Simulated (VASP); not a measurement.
Crystal: SnS2.

```
Sn S
1.0
     3.63900    0.00000    0.00000
    -1.81950    3.15147    0.00000
     0.00000    0.00000    5.86800
Sn S
1 2
Direct
  0.00000 0.00000 0.00000
  0.66667 0.33333 0.75000
  0.33333 0.66667 0.25000
```

Program: VASP 6.6.1. Alike in all runs: task single point; potentials or basis VASP PAW PBE potentials, release 64 (Sn_d, S); no spin polarisation; cell as given; smearing fermi-dirac 0.05 eV.

Q: Order these runs on this cell by their band gap on the k mesh, lowest first.
A. level PBEsol+D3(BJ); k mesh 8 × 8 × 5; cutoff (eV) 500
B. level PBEsol-based global hybrid with 25 % exact exchange; k mesh 4 × 4 × 3; cutoff (eV) 400; grid for exact exchange (PRECFOCK) Normal; share of exact exchange 0.25
C. level r2SCANh; k mesh 4 × 4 × 3; cutoff (eV) 440; grid for exact exchange (PRECFOCK) Normal; share of exact exchange 0.1

A: A (1.39 eV), C (2.35 eV), B (2.97 eV).

Caveats: some runs use coarse meshes; spin-orbit coupling is left out, which moves the levels of the heavy elements.

A k mesh can miss the band edges.

Timing: 3 timed runs behind this (inputs of 3 atoms) needed 26 s to 12 min of wall time each, on one MPI rank of AMD EPYC 7R13 (Zen 3) or Intel Xeon 6975P-C (Granite Rapids). For example: PBEsol+D3(BJ) single point, 26 s; r2SCANh single point, 12 min. This isn't a like-for-like benchmark. The hosts were shared with other jobs, which can slow a run.
